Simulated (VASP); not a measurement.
# B6C (P-31m) in VASP: relaxation of cell and atoms with PBE

Aim: the relaxation of cell and atoms of B6C with PBE.

Everything below comes from runs of VASP 6.6.1. Logs are shortened: lines on timing, memory, paths and dates and some standing lists are left out, and cuts for length are marked.

### Step 1. The cell of the first run

It takes space group P-31m (No. 162, trigonal). The conventional cell has a = 4.385 Å, b = 4.385 Å, c = 4.052 Å, α = 90.00°, β = 90.00°, γ = 120.00°. B (site symmetry m) has 1 C at 1.78 Å within 2.4 Å. C (site symmetry -3m) has 6 B at 1.78 Å within 2.4 Å.

The cell was generated, and may not be a known phase.

### Step 2. Relaxation of cell and atoms, PBE

File INCAR:

```
SYSTEM = B6C
  ALGO = Normal
  EDIFF = 1E-7
  EDIFFG = -0.08
  ENCUT = 600
  GGA = PE
  GGA_COMPAT = .FALSE.
  IBRION = 2
  ISIF = 3
  ISMEAR = 0
  LASPH = .TRUE.
  LCHARG = .FALSE.
  LREAL = .FALSE.
  LWAVE = .FALSE.
  NELM = 120
  NELMIN = 4
  NSW = 36
  PREC = Accurate
  SIGMA = 0.2
```

File KPOINTS:

```
k-points
0
G
  4 4 4
  0 0 0
```

File POSCAR:

```
B6C
1.0
    4.3852801400      0.0000000000      0.0000000000
   -2.1926400700      3.7977640000      0.0000000000
    0.0000000000      0.0000000000      4.0518959900
B C
6 1
Direct
    0.3330000000      0.0000000000      0.2500000000
    0.0000000000      0.3330000000      0.2500000000
    0.6670000000      0.6670000000      0.2500000000
    0.0000000000      0.6670000000      0.7500000000
    0.6670000000      0.0000000000      0.7500000000
    0.3330000000      0.3330000000      0.7500000000
    0.0000000000      0.0000000000      0.0000000000
```

Potentials or basis: VASP PAW PBE potentials, release 64 (B, C).

Launch:

```sh
$ cat potpaw_PBE.64/B/POTCAR potpaw_PBE.64/C/POTCAR > POTCAR
$ mpirun -np 1 vasp_std > vasp.out
```

OUTCAR:

```text
SYSTEM = B6C
   EDIFF = 1E-7
   EDIFFG = -0.08
   ENCUT = 600
   GGA = PE
   IBRION = 2
   ISIF = 3
   ISMEAR = 0
   LASPH = .TRUE.
   LREAL = .FALSE.
   NELM = 120
   NELMIN = 4
   NSW = 36
   PREC = Accurate

 ion  position               nearest neighbor table
   1  0.333  0.000  0.250-   7 1.78
   2  0.000  0.333  0.250-   7 1.78
   3  0.667  0.667  0.250-   7 1.78
   4  0.000  0.667  0.750-   7 1.78
   5  0.667  0.000  0.750-   7 1.78
   6  0.333  0.333  0.750-   7 1.78
   7  0.000  0.000  0.000-   2 1.78   3 1.78   4 1.78   6 1.78   5 1.78   1 1.78

  LATTYP: Found a hexagonal cell.
 ALAT       =     4.3852801400
 C/A-ratio  =     0.9239765444

  Lattice vectors:

 A1 = (   4.3852801400,   0.0000000000,   0.0000000000)
 A2 = (  -2.1926400700,   3.7977640000,   0.0000000000)
 A3 = (   0.0000000000,   0.0000000000,   4.0518959900)

Analysis of symmetry for initial positions (statically):
=====================================================================
 Subroutine PRICEL returns:
 Original cell was already a primitive cell.

 Routine SETGRP: Setting up the symmetry group for a
 hexagonal supercell.

 Subroutine GETGRP returns: Found 12 space group operations
 (whereof 12 operations were pure point group operations)
 out of a pool of 24 trial point group operations.

The static configuration has the point symmetry D_3d.

Analysis of symmetry for dynamics (positions and initial velocities):
=====================================================================
 Subroutine PRICEL returns:
 Original cell was already a primitive cell.

 Routine SETGRP: Setting up the symmetry group for a
 hexagonal supercell.

 Subroutine GETGRP returns: Found 12 space group operations
 (whereof 12 operations were pure point group operations)
 out of a pool of 24 trial point group operations.

The dynamic configuration has the point symmetry D_3d.

 Subroutine INISYM returns: Found 12 space group operations
 (whereof 12 operations are pure point group operations),
 and found     1 'primitive' translations

----------------------------------------------------------------------------------------

                                     Primitive cell

  volume of cell :      67.4813

[... 89 lines left out ...]
   NSW    =     36    number of steps for IOM
   IBRION =      2    ionic relax: 0-MD 1-quasi-New 2-CG
   NFREE  =      1    steps in history (QN), initial steepest desc. (CG)
   ISIF   =      3    stress and relaxation
   ISYM   =      2    0-nonsym 1-usesym 2-fastsym
   POTIM  = 0.5000    time-step for ionic-motion
   TEBEG  =    0.0;   TEEND  =   0.0 temperature during run
   PSTRESS=    0.0 pullay stress
   NELECT =      22.0000    total number of electrons
   NUPDOWN=      -1.0000    fix difference up-down
   EMIN   =  10.00;   EMAX   =-10.00  energy-range for DOS
   EFERMI =   0.00;   METHOD = LEGACY
   ISMEAR =     0;   SIGMA  =   0.20  broadening in eV -4-tet -1-fermi 0-gaus
   EFERMI_NEDOS =   21; number of points for ismear=-14 and -15
   IALGO  =     38    algorithm
   IMIX   =      4    mixing-type and parameters
     AMIX     =   0.40;   BMIX     =  1.00
     AMIX_MAG =   1.60;   BMIX_MAG =  1.00
  volume/ion in A,a.u.               =       9.64        65.06
  Fermi-wavevector in a.u.,A,eV,Ry     =   1.126733  2.129217 17.272981  1.269528
  Thomas-Fermi vector in A             =   2.263417
   LORBIT       =      0    0 simple, 1 ext, 2 COOP (PROOUT), +10 PAW based schemes
   GGA     = PE    functional components
   LHFCALC =     F    Hartree Fock is set to
   AEXX    =    0.0000 exact exchange contribution
   IVDW    =     0    specifies the selected vdW correction
   LEPSILON=     F    determine dielectric tensor
   LRPA    =     F    only Hartree local field effects (RPA)
 conjugate gradient relaxation of ions
 non-spin polarized calculation
 Gauss-broadening in eV      SIGMA  =   0.20
  energy-cutoff  :      600.00
  volume of cell :       67.48
 maximum number of plane-waves:      2272
   NGX = 17   NGY = 17   NGZ = 17

--------------------------------------- Ionic step        1  -------------------------------------------

 number of electron      22.0000001 magnetization

 Free energy of the ion-electron system (eV)
  ---------------------------------------------------
  ext. energy  EPLUGINS =         0.00000000
  ---------------------------------------------------
  free energy    TOTEN  =       -34.42784122 eV

  energy without entropy =      -34.35624795  energy(sigma->0) =      -34.39204458

------------------------ aborting loop because EDIFF is reached ----------------------------------------

  FORCE on cell =-STRESS in cart. coord.  units (eV):
  Direction    XX          YY          ZZ          XY          YZ          ZX
  --------------------------------------------------------------------------------------
  -------------------------------------------------------------------------------------
  Total      -15.3472325    -15.3472325    -15.2338606      0.0000000      0.0000000     -0.0000000
  in kB     -364.3821135   -364.3821127   -361.6903769      0.0000000      0.0000000     -0.0000000
  external PRESSURE =    -363.4848677 kB  Pullay stress =       0.0000000 kB
[... 104 lines left out ...]
  FREE ENERGIE OF THE ION-ELECTRON SYSTEM (eV)
  ---------------------------------------------------
  free  energy   TOTEN  =       -37.6619468880 eV

  energy  without entropy=      -37.6148541746  energy(sigma->0) =      -37.63840053

[... ionic steps 4 to 11 ...]

--------------------------------------- Ionic step       12  -------------------------------------------

 number of electron      22.0000000 magnetization

------------------------ aborting loop because EDIFF is reached ----------------------------------------
[... 77 lines left out ...]
--------------------------------------- Ionic step       14  -------------------------------------------

 number of electron      22.0000000 magnetization

 Free energy of the ion-electron system (eV)
  ---------------------------------------------------
  ext. energy  EPLUGINS =         0.00000000
  ---------------------------------------------------
  free energy    TOTEN  =       -40.68920137 eV

  energy without entropy =      -40.65857162  energy(sigma->0) =      -40.67388649

 E-fermi :   8.6366     XC(G=0): -12.5100

 val. band max:        8.6349225039   @ k =   0.2500   0.0000   0.2500
 cond. band min:       8.9811061428   @ k =   0.5000   0.0000   0.0000
 fundamental gap:      0.3461836389
 Fermi energy:         8.6366092826

 k-point     1 :       0.0000    0.0000    0.0000
  band No.  band energies     occupation
      1      -9.9785      2.00000
      2      -3.6400      2.00000
      3      -2.2148      2.00000
      4       1.5681      2.00000
      5       1.5681      2.00000
      6       1.9237      2.00000
      7       3.4302      2.00000
      8       3.4302      2.00000
      9       3.6112      2.00000
     10       6.6122      2.00000
     11       6.6153      2.00000
     12       6.6153      2.00000
     13      10.8850      0.00000
     14      11.1741      0.00000
[... 249 lines left out ...]
  FREE ENERGIE OF THE ION-ELECTRON SYSTEM (eV)
  ---------------------------------------------------
  free  energy   TOTEN  =       -40.6892013714 eV

  energy  without entropy=      -40.6585716156  energy(sigma->0) =      -40.67388649

 reached required accuracy - stopping structural energy minimisation
```

Run time: 3.1 min. Hardware: 1 thread of Intel Xeon (Emerald Rapids), shared host; peak memory 0.2 GiB.

What came out:

```yaml
Free_energy: -40.6892 eV
Relaxed_volume: 6.44 Å³/atom
Relaxed_cell: a = 3.625 Å, b = 3.625 Å, c = 3.963 Å, α = 90.00°, β = 90.00°, γ = 120.00°
Space_group_after_relaxing_to_0.1_Å: P-31m (No. 162)
Energy_gained_by_relaxing: 894.5 meV/atom
Ionic_steps: 14
Pressure_after_relaxing: -0.7 GPa
Largest_force_after_relaxing: 0.014 eV/Å
Band_gap_on_the_k_mesh: zero (bands 11 and 12 overlap by 5.27 eV)
```

Forces on the atoms (eV/Å):
```
B   -0.011  0.000  0.009
B    0.005 -0.009  0.009
B    0.005  0.009  0.009
B   -0.005  0.009 -0.009
B    0.011  0.000 -0.009
B   -0.005 -0.009 -0.009
C    0.000  0.000  0.000
```

The path:
```csv
step,energy change (eV),largest force (eV/Å),pressure (GPa),volume (Å³)
1,0.0000,0.5451,-36.35,67.48
2,-3.2109,2.5105,-2.93,48.30
3,-3.2341,2.7146,2.91,46.99
4,-4.8002,0.9940,25.32,41.31
5,-4.8049,0.7891,27.76,41.00
6,-5.6395,1.7279,2.55,44.89
7,-5.6611,1.4901,4.35,44.41
8,-6.0508,0.4918,-12.07,46.66
9,-6.0759,0.6716,-9.49,46.20
10,-6.2203,0.1549,2.42,44.06
11,-6.2203,0.1662,2.15,44.10
12,-6.2506,0.1378,1.76,44.37
13,-6.2560,0.1313,1.67,44.56
14,-6.2614,0.0144,-0.73,45.10
```

Final structure:
```cif
data_structure
_symmetry_space_group_name_H-M 'P 1'
_symmetry_Int_Tables_number 1
_cell_length_a 3.6252
_cell_length_b 3.6252
_cell_length_c 3.9628
_cell_angle_alpha 90.000
_cell_angle_beta 90.000
_cell_angle_gamma 120.000
_cell_volume 45.10
loop_
_atom_site_label
_atom_site_type_symbol
_atom_site_fract_x
_atom_site_fract_y
_atom_site_fract_z
_atom_site_occupancy
B1 B 0.32707 0.00000 0.31668 1
B2 B 0.00000 0.32707 0.31668 1
B3 B 0.67293 0.67293 0.31668 1
B4 B 0.00000 0.67293 0.68332 1
B5 B 0.67293 0.00000 0.68332 1
B6 B 0.32707 0.32707 0.68332 1
C1 C 0.00000 0.00000 0.00000 1
```

Caveat: the k points lie up to 0.50 Å⁻¹ apart in the final cell, too coarse for converged energies and pressures of a metal; the volume moved by over 15 % at a fixed basis, so the end points are rough.

The gap in the log of VASP goes by the Fermi energy; the results here count the filled bands.